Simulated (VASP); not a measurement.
# Li (Pm-3m) in VASP: relaxation of cell and atoms with PBE

Aim: the relaxation of cell and atoms of Li with PBE.

Everything below comes from runs of VASP 6.6.1. Logs are shortened: lines on timing, memory, paths and dates and some standing lists are left out, and cuts for length are marked.

**1. The cell of the first run**

The structure is cubic, space group Pm-3m (No. 221). Conventional cell: a = 2.858 Å, b = 2.858 Å, c = 2.858 Å, α = 90.00°, β = 90.00°, γ = 90.00°. Within 3.8 Å of Li (site symmetry m-3m) lie 6 Li at 2.86 Å.

This isn't the form of Li at room conditions, which is bcc.

**2. Relaxation of cell and atoms, PBE**

INCAR reads:

```
  PREC = Accurate
  ENCUT = 750
  EDIFF = 1E-7
  ISMEAR = -1
  SIGMA = 0.1
  LREAL = F
  LASPH = T
  NELM = 120
  ALGO = Normal
  ISIF = 3
  LWAVE = F
  LCHARG = F
  GGA = PE
  IBRION = 2
  NSW = 80
  EDIFFG = -0.01
  GGA_COMPAT = F
  NELMIN = 4
```

KPOINTS reads:

```
Automatic mesh
0
Gamma
  11 11 11
```

POSCAR reads:

```
Li
1.0
    2.8577117226      0.0000000000      0.0000000000
    0.0000000000      2.8577117226      0.0000000000
    0.0000000000      0.0000000000      2.8577117226
Li
1
Direct
    0.0000000000      0.0000000000      0.0000000000
```

Potentials or basis: VASP PAW PBE potentials, release 64 (Li_sv).

The run is started by

```sh
$ cat potpaw_PBE.64/Li_sv/POTCAR > POTCAR
$ mpirun -np 1 vasp_std > vasp.out
```

OUTCAR:

```text
PREC = Accurate
   ENCUT = 750
   EDIFF = 1E-7
   ISMEAR = -1
   LREAL = F
   LASPH = T
   NELM = 120
   ISIF = 3
   GGA = PE
   IBRION = 2
   NSW = 80
   EDIFFG = -0.01
   NELMIN = 4

 ion  position               nearest neighbor table
   1  0.000  0.000  0.000-

  LATTYP: Found a simple cubic cell.
 ALAT       =     2.8577117226

  Lattice vectors:

 A1 = (   2.8577117226,   0.0000000000,   0.0000000000)
 A2 = (   0.0000000000,   2.8577117226,   0.0000000000)
 A3 = (   0.0000000000,   0.0000000000,   2.8577117226)

Analysis of symmetry for initial positions (statically):
=====================================================================
 Subroutine PRICEL returns:
 Original cell was already a primitive cell.

 Routine SETGRP: Setting up the symmetry group for a
 simple cubic supercell.

 Subroutine GETGRP returns: Found 48 space group operations
 (whereof 48 operations were pure point group operations)
 out of a pool of 48 trial point group operations.

The static configuration has the point symmetry O_h .

Analysis of symmetry for dynamics (positions and initial velocities):
=====================================================================
 Subroutine PRICEL returns:
 Original cell was already a primitive cell.

 Routine SETGRP: Setting up the symmetry group for a
 simple cubic supercell.

 Subroutine GETGRP returns: Found 48 space group operations
 (whereof 48 operations were pure point group operations)
 out of a pool of 48 trial point group operations.

The dynamic configuration has the point symmetry O_h .

 Subroutine INISYM returns: Found 48 space group operations
 (whereof 48 operations are pure point group operations),
 and found     1 'primitive' translations

----------------------------------------------------------------------------------------

                                     Primitive cell

  volume of cell :      23.3375

  direct lattice vectors                    reciprocal lattice vectors
     2.857711723  0.000000000  0.000000000     0.349930328  0.000000000  0.000000000
     0.000000000  2.857711723  0.000000000     0.000000000  0.349930328  0.000000000
     0.000000000  0.000000000  2.857711723     0.000000000  0.000000000  0.349930328

  length of vectors
     2.857711723  2.857711723  2.857711723     0.349930328  0.349930328  0.349930328

  position of ions in fractional coordinates (direct lattice)
     0.000000000  0.000000000  0.000000000

  ion indices of the primitive-cell ions
   primitive index   ion index
                 1           1

----------------------------------------------------------------------------------------

 KPOINTS: Automatic mesh

Automatic generation of k-mesh.
 Grid dimensions read from file:
 generate k-points for:   11   11   11

 Generating k-lattice:

  Cartesian coordinates                     Fractional coordinates (reciprocal lattice)
     0.031811848  0.000000000  0.000000000     0.090909091  0.000000000  0.000000000
     0.000000000  0.031811848  0.000000000     0.000000000  0.090909091  0.000000000
     0.000000000  0.000000000  0.031811848     0.000000000  0.000000000  0.090909091

  Length of vectors
     0.031811848  0.031811848  0.031811848

  Shift w.r.t. Gamma in fractional coordinates (k-lattice)
     0.000000000  0.000000000  0.000000000

 Subroutine IBZKPT returns following result:
 ===========================================

 Found     56 irreducible k-points:

 Following reciprocal coordinates:
            Coordinates               Weight
  0.000000  0.000000  0.000000      1.000000
  0.090909  0.000000  0.000000      6.000000
  0.181818  0.000000  0.000000      6.000000
  0.272727  0.000000  0.000000      6.000000
  0.363636  0.000000  0.000000      6.000000
  0.454545  0.000000  0.000000      6.000000
[... 16 lines left out ...]
  0.181818  0.090909  0.090909     24.000000
  0.272727  0.090909  0.090909     24.000000
 [... further k-points ...]
   k-points           NKPTS =     56   k-points in BZ     NKDIM =     56   number of bands    NBANDS=      5
   number of dos      NEDOS =    301   number of ions     NIONS =      1
   total plane-waves  NPLWV =  21952
   dimension x,y,z NGX =    28 NGY =   28 NGZ =   28
   dimension x,y,z NGXF=    56 NGYF=   56 NGZF=   56
   ions per type =               1
   NGX,Y,Z   is equivalent  to a cutoff of  16.29, 16.29, 16.29 a.u.
   NGXF,Y,Z  is equivalent  to a cutoff of  32.58, 32.58, 32.58 a.u.
 SYSTEM =  unknown system
   PREC   = accura    normal or accurate (medium, high low for compatibility)
   ISTART =      0    job   : 0-new  1-cont  2-samecut
   ICHARG =      2    charge: 1-file 2-atom 10-const
   ISPIN  =      1    spin polarized calculation?
   LNONCOLLINEAR =      F non collinear calculations
   LSORBIT =      F    spin-orbit coupling
   LASPH  =      T    aspherical Exc in radial PAW
   ENCUT  =  750.0 eV  55.12 Ry    7.42 a.u.   6.38  6.38  6.38*2*pi/ulx,y,z
   NELM   =    120;   NELMIN=  4; NELMDL= -5     # of ELM steps
   EDIFF  = 0.1E-06   stopping-criterion for ELM
   LREAL  =      F    real-space projection
   EDIFFG = -.1E-01   stopping-criterion for IOM
   NSW    =     80    number of steps for IOM
   IBRION =      2    ionic relax: 0-MD 1-quasi-New 2-CG
   NFREE  =      1    steps in history (QN), initial steepest desc. (CG)
   ISIF   =      3    stress and relaxation
   ISYM   =      2    0-nonsym 1-usesym 2-fastsym
   POTIM  = 0.5000    time-step for ionic-motion
   TEBEG  =    0.0;   TEEND  =   0.0 temperature during run
   PSTRESS=    0.0 pullay stress
   NELECT =       3.0000    total number of electrons
   NUPDOWN=      -1.0000    fix difference up-down
   EMIN   =  10.00;   EMAX   =-10.00  energy-range for DOS
   EFERMI =   0.00;   METHOD = LEGACY
   ISMEAR =    -1;   SIGMA  =   0.10  broadening in eV -4-tet -1-fermi 0-gaus
   EFERMI_NEDOS =   21; number of points for ismear=-14 and -15
   IALGO  =     38    algorithm
   IMIX   =      4    mixing-type and parameters
     AMIX     =   0.40;   BMIX     =  1.00
     AMIX_MAG =   1.60;   BMIX_MAG =  1.00
  volume/ion in A,a.u.               =      23.34       157.49
  Fermi-wavevector in a.u.,A,eV,Ry     =   0.826222  1.561333  9.287922  0.682643
  Thomas-Fermi vector in A             =   1.938217
   LORBIT       =      0    0 simple, 1 ext, 2 COOP (PROOUT), +10 PAW based schemes
   GGA     = PE    functional components
   LHFCALC =     F    Hartree Fock is set to
   AEXX    =    0.0000 exact exchange contribution
   IVDW    =     0    specifies the selected vdW correction
   LEPSILON=     F    determine dielectric tensor
   LRPA    =     F    only Hartree local field effects (RPA)
 conjugate gradient relaxation of ions
 non-spin polarized calculation
  energy-cutoff  :      750.00
  volume of cell :       23.34
 maximum number of plane-waves:      1104
 NGX is ok and might be reduce to    28

--------------------------------------- Ionic step        1  -------------------------------------------

 number of electron       2.9999996 magnetization

 Free energy of the ion-electron system (eV)
  ---------------------------------------------------
  ext. energy  EPLUGINS =         0.00000000
  ---------------------------------------------------
  free energy    TOTEN  =        -1.77908736 eV

  energy without entropy =       -1.76452639  energy(sigma->0) =       -1.77180687

------------------------ aborting loop because EDIFF is reached ----------------------------------------

  FORCE on cell =-STRESS in cart. coord.  units (eV):
  Direction    XX          YY          ZZ          XY          YZ          ZX
  --------------------------------------------------------------------------------------
  -------------------------------------------------------------------------------------
  Total       -0.2041407     -0.2041407     -0.2041407      0.0000000     -0.0000000      0.0000000
  in kB      -14.0147371    -14.0147371    -14.0147371      0.0000000     -0.0000000      0.0000000
  external PRESSURE =     -14.0147371 kB  Pullay stress =       0.0000000 kB
[... 125 lines left out ...]
  energy  without entropy=       -1.7724275194  energy(sigma->0) =       -1.77851664

--------------------------------------- Ionic step        5  -------------------------------------------

 number of electron       3.0000000 magnetization

 Free energy of the ion-electron system (eV)
  ---------------------------------------------------
  ext. energy  EPLUGINS =         0.00000000
  ---------------------------------------------------
  free energy    TOTEN  =        -1.79358273 eV

  energy without entropy =       -1.78034531  energy(sigma->0) =       -1.78696402

 E-fermi :   0.5410     XC(G=0):  -7.0274

 val. band max:        0.4924606757   @ k =   0.4545   0.1818   0.0909
 cond. band min:       0.5414788587   @ k =   0.2727   0.2727   0.2727
 fundamental gap:      0.0490181829
 Fermi energy:         0.5410147098

 k-point     1 :       0.0000    0.0000    0.0000
  band No.  band energies     occupation
      1     -46.2042      2.00000
      2      -2.9234      2.00000
      3      12.5302      0.00000
      4      12.5302      0.00000
      5      12.5302      0.00000

 k-point     2 :       0.0909    0.0000    0.0000
  band No.  band energies     occupation
      1     -46.2026      2.00000
      2      -2.8003      2.00000
      3      10.6504      0.00000
      4      12.6754      0.00000
      5      12.6754      0.00000
[... 169 lines left out ...]
 k-point    24 :       0.2727    0.0909    0.0909
  band No.  band energies     occupation
      1     -46.1889      2.00000
      2      -1.5707      2.00000
      3       6.1205      0.00000
      4      11.5972      0.00000
      5      13.4581      0.00000

 [... further k-points ...]

------------------------ aborting loop because EDIFF is reached ----------------------------------------

  FORCE on cell =-STRESS in cart. coord.  units (eV):
  Direction    XX          YY          ZZ          XY          YZ          ZX
  --------------------------------------------------------------------------------------
  -------------------------------------------------------------------------------------
  Total       -0.0046496     -0.0046496     -0.0046496      0.0000000      0.0000000      0.0000000
  in kB       -0.3653534     -0.3653534     -0.3653534      0.0000000      0.0000000      0.0000000
  external PRESSURE =      -0.3653534 kB  Pullay stress =       0.0000000 kB
[... 16 lines left out ...]
  FREE ENERGIE OF THE ION-ELECTRON SYSTEM (eV)
  ---------------------------------------------------
  free  energy   TOTEN  =        -1.7935827321 eV

  energy  without entropy=       -1.7803453083  energy(sigma->0) =       -1.78696402

 reached required accuracy - stopping structural energy minimisation
```

Run time: 28 s. Hardware: 1 thread of Intel Xeon 8481C, shared host; peak memory 0.15 GiB.

Results:

| Property | Result |
| --- | --- |
| Free energy | -1.7936 eV |
| Relaxed volume | 20.39 Å³/atom |
| Relaxed cell | a = 2.732 Å, b = 2.732 Å, c = 2.732 Å, α = 90.00°, β = 90.00°, γ = 90.00° |
| Space group after relaxing (to 0.1 Å) | Pm-3m (No. 221) |
| Energy gained by relaxing | 14.5 meV/atom |
| Ionic steps | 5 |
| Pressure after relaxing | 0.0 GPa |
| Band gap on the k mesh | zero (an odd number of electrons rules out a gap without spin polarisation) |

The path:
```
step  energy change (eV)  largest force (eV/Å)  pressure (GPa)  volume (Å³)
   1              0.0000                0.0000           -1.40        23.34
   2             -0.0055                0.0000           -1.16        22.65
   3             -0.0133                0.0000           -0.47        21.15
   4             -0.0055                0.0000            1.54        18.33
   5             -0.0145                0.0000           -0.04        20.39
```

Final structure:
```yaml
crystal:
  lattice:
    - [2.73193, 0.00000, 0.00000]
    - [0.00000, 2.73193, 0.00000]
    - [0.00000, 0.00000, 2.73193]
  atoms:
    - { symbol: Li, position: [0.00000, 0.00000, 0.00000] }
```

The gap in the log of VASP goes by the Fermi energy; the results here count the filled bands.